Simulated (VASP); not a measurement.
Wanted: the native input for a VASP 6.6.1 run.

```
Task                   : single point
Functional             : r2SCAN
Potentials or basis    : VASP PAW PBE potentials, release 64 (As, Al)
Cutoff                 : 550 eV
k mesh                 : 8 × 8 × 8
Occupations            : fermi-dirac, width 0.05 eV
Spin                   : no spin polarisation
Dipole correction      : no
Further INCAR settings : ALGO = Normal; EDIFF = 1e-06; NBANDS = 11
```

The system is AlAs.

```
As Al
1.0
     0.00000    2.84914    2.84914
     2.84914    0.00000    2.84914
     2.84914    2.84914    0.00000
As Al
1 1
Cartesian
  4.2737 4.2737 4.2737
  0.0000 0.0000 0.0000
```

This cell differs from its parent crystal: volume scaled by 1.02.

The input as run:

POSCAR

```
AlAs
1.0
    0.0000000000      2.8491449171      2.8491449171
    2.8491449171      0.0000000000      2.8491449171
    2.8491449171      2.8491449171      0.0000000000
As Al
1 1
Direct
    0.7500000000      0.7500000000      0.7500000000
    0.0000000000      0.0000000000      0.0000000000
```

INCAR.step1

```
ALGO     = Normal         # electronic algorithm
EDIFF    = 1E-5           # SCF threshold, eV
ENCUT    = 550            # plane-wave cutoff, eV
GGA      = PE             # functional
GGA_COMPAT= False        
ISMEAR   = -1             # smearing method
LASPH    = True           # aspherical terms in the spheres
LCHARG   = False          # write CHGCAR
LREAL    = False          # projectors in reciprocal space
LWAVE    = True           # write WAVECAR
NBANDS   = 11             # bands
NELM     = 120            # most SCF steps
PREC     = Accurate       # precision mode
SIGMA    = 0.05           # smearing width, eV
```

INCAR.step2

```
ALGO     = Normal         # electronic algorithm
EDIFF    = 1E-6           # SCF threshold, eV
ENCUT    = 550            # plane-wave cutoff, eV
GGA_COMPAT= False        
ISIF     = 2              # what is computed and relaxed
ISMEAR   = -1             # smearing method
ISTART   = 1            
LASPH    = True           # aspherical terms in the spheres
LCHARG   = False          # write CHGCAR
LMIXTAU  = True         
LREAL    = False          # projectors in reciprocal space
LWAVE    = False          # write WAVECAR
METAGGA  = R2SCAN         # meta-GGA
NBANDS   = 11             # bands
NELM     = 120            # most SCF steps
PREC     = Accurate       # precision mode
SIGMA    = 0.05           # smearing width, eV
```

KPOINTS

```
k-points
0
Gamma
  8 8 8
```

Potentials or basis: VASP PAW PBE potentials, release 64 (As, Al).

The run is started by

```console
$ cat potpaw_PBE.64/As/POTCAR potpaw_PBE.64/Al/POTCAR > POTCAR
$ cp INCAR.step1 INCAR
$ mpirun -np 1 vasp_std > vasp.out
$ cp INCAR.step2 INCAR
$ mpirun -np 1 vasp_std > vasp.out
```

Results of the run:

```yaml
Pressure: -0.8 GPa
Band_gap_on_the_k_mesh: 1.82 eV, indirect (least direct gap 2.54 eV)
```

Caveat: the PAW data sets were made with another functional, which shifts forces and pressure a little.

Wall time 38 s on 1 thread of Intel(R) Xeon(R) Platinum 8488C (Sapphire Rapids), on a shared host, peak memory 0.18 GiB.
